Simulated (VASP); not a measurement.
Ge:

```
Ge
1.0
     0.00000    2.83687    2.83687
     2.83687    0.00000    2.83687
     2.83687    2.83687    0.00000
Ge
2
Direct
  0.00000 0.00000 0.00000
  0.25000 0.25000 0.25000
```

Base run:

- Program: VASP 6.6.1
- Functional: LDA
- Potentials or basis: VASP PAW LDA potentials, release 64 (Ge_d)
- Cutoff: 500 eV
- k mesh: 6 × 6 × 6
- Occupations: fermi-dirac, width 0.02 eV
- Spin: no spin polarisation

Its results: band gap on the k mesh zero (filled and empty bands touch); pressure -1.6 GPa.

Question: The run is repeated on the same cell with these changes: functional from LDA to r2SCAN; potentials or basis from VASP PAW LDA potentials, release 64 (Ge_d) to VASP PAW PBE potentials, release 64 (Ge_d); cutoff from 500 eV to 550 eV. What comes out?

Answer: Band gap on the k mesh 0.32 eV; pressure 0.0 GPa.

Caveats: semilocal functionals underestimate gaps, and a narrow one can read as zero (at least some runs); the PAW data sets were made with another functional, which shifts forces and pressure a little (at least some runs).

A k mesh can miss the band edges.

Wall times with 2 atoms in the input: LDA single point, 12 s on one MPI rank of Intel Xeon Platinum 8259CL (Skylake/Cascade Lake); r2SCAN single point, 54 s on one MPI rank of Intel Xeon 8481C. Launch command: `mpirun -np 1 vasp_std > vasp.out`. Each time covers all that its run computed. The hosts were shared with other jobs.
